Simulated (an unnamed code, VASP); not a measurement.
**One calculation of LuSe, two programs**

```xyz
2
Lattice="0.0000 2.8247 2.8247 2.8247 0.0000 2.8247 2.8247 2.8247 0.0000" Properties=species:S:1:pos:R:3 pbc="T T T"
Lu    0.0000    0.0000    0.0000
Se    2.8247    2.8247    2.8247
```

Change from the starting cell: volume scaled by 1.04.

Alike in both runs: task single point; functional PBEsol; k mesh 9 × 9 × 9; occupations fermi-dirac, width 0.02 eV; no spin polarisation.

```csv
,VASP,unnamed code
version,VASP 6.6.1,unnamed code
potentials or method,"VASP PAW PBE potentials, release 64 (Lu, Se), cutoff 520 eV","all-electron LAPW, scalar-relativistic"
```

The unnamed code gave:

- pressure (GPa): -4.2

Task: What did VASP give for the same quantities?

Result: Pressure (GPa): -3.9.

VASP's potentials were made for PBE, not for PBEsol. The unnamed code ran all-electron here, and VASP with PAW potentials.

Neither program's run includes spin-orbit coupling.

Run times:

- unnamed code: 11 s of wall time on 1 thread of an Intel Xeon 6975P-C (Granite Rapids), started by `dft run input.yaml --threads 1 --pin off --max-ram 3072MiB --backend cpu --events-out ev --progress --plain --runs-dir out`.

Each time is that of a single run on a shared host, so it is rough. A run may also have computed things that aren't shown. The unnamed code was a development build. These times show the scale of the cost.
